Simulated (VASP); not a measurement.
Bi, 4 atoms in the cell. The typed cell holds 4 atoms: a = 4.538 Å, b = 4.586 Å, c = 6.366 Å, α = 90.00°, β = 90.02°, γ = 90.00°. 

| Quantity | Value |
| --- | --- |
| Program | VASP 6.6.1 |
| Task | single point |
| Functional | PBEsol |
| Potentials or basis | VASP PAW PBE potentials, release 64 (Bi_d) |
| Cutoff | 500 eV |
| k mesh | 7 × 7 × 5 |
| Occupations | fermi-dirac, width 0.05 eV |
| Spin | no spin polarisation |
| Dipole correction | no |
| Further INCAR settings | ALGO = Normal; EDIFF = 1e-06; NBANDS = 38 |

Potentials or basis: VASP PAW PBE potentials, release 64 (Bi_d).

Launch:

```bash
$ cat potpaw_PBE.64/Bi_d/POTCAR > POTCAR
$ mpirun -np 1 vasp_std > vasp.out
```

Hardware: 1 thread of Oxide Virtual Turin-like Processor, on a shared host.

Problem. Estimate the wall time of this run.

Solution. Run time: 6 min on 1 thread of Oxide Virtual Turin-like Processor, on a shared host, peak memory 0.34 GiB. Counts: scf iterations 11, k points 72.
